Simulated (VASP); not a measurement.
Co:

```xyz
2
Lattice="2.4715 0.0000 0.0000 -1.2358 2.1404 0.0000 0.0000 0.0000 4.0271" Properties=species:S:1:pos:R:3 pbc="T T T"
Co    0.0000    1.4269    1.0068
Co    1.2358    0.7135    3.0203
```

Base run:

```yaml
Program: VASP 6.6.1
Functional: r2SCAN
Potentials_or_basis: VASP PAW PBE potentials, release 64 (Co)
Cutoff: 520 eV
k_mesh: 15 × 15 × 8
Occupations: fermi-dirac, width 0.2 eV
Spin: collinear spin, ferromagnetic start
Starting_moments: "[1.891, 1.891] μB"
```

Its results: pressure 0.4 GPa; net moment 3.48 μB per cell; site moments Co +1.80 μB.

**Question.** After a change of settings the same cell gave: pressure 1.0 GPa; net moment 3.50 μB per cell; site moments Co +1.81 μB. Which change was it?
A. occupations from fermi-dirac, width 0.2 eV to gaussian, width 0.3 eV; further incar settings from ALGO = Normal; EDIFF = 1e-06; NBANDS = 20 to ALGO = Normal; EDIFF = 1e-07; NBANDS = 20
B. occupations from fermi-dirac, width 0.2 eV to gaussian, width 0.6 eV
C. occupations from fermi-dirac, width 0.2 eV to fermi-dirac, width 0.3 eV

**Answer.** B.

Caveats: the PAW data sets were made with another functional, which shifts forces and pressure a little; so wide a smearing shifts energies and pressures (at least some runs).

Cost: 8 timed runs behind this (r2SCAN single point; inputs of 2 atoms) took 3 to 6.2 min of wall time each (median 4.2 min), on one MPI rank of Intel Xeon 8481C or virtual AMD Turin. Launch command: `mpirun -np 1 vasp_std > vasp.out`. The hosts were shared with other jobs, which can slow a run.
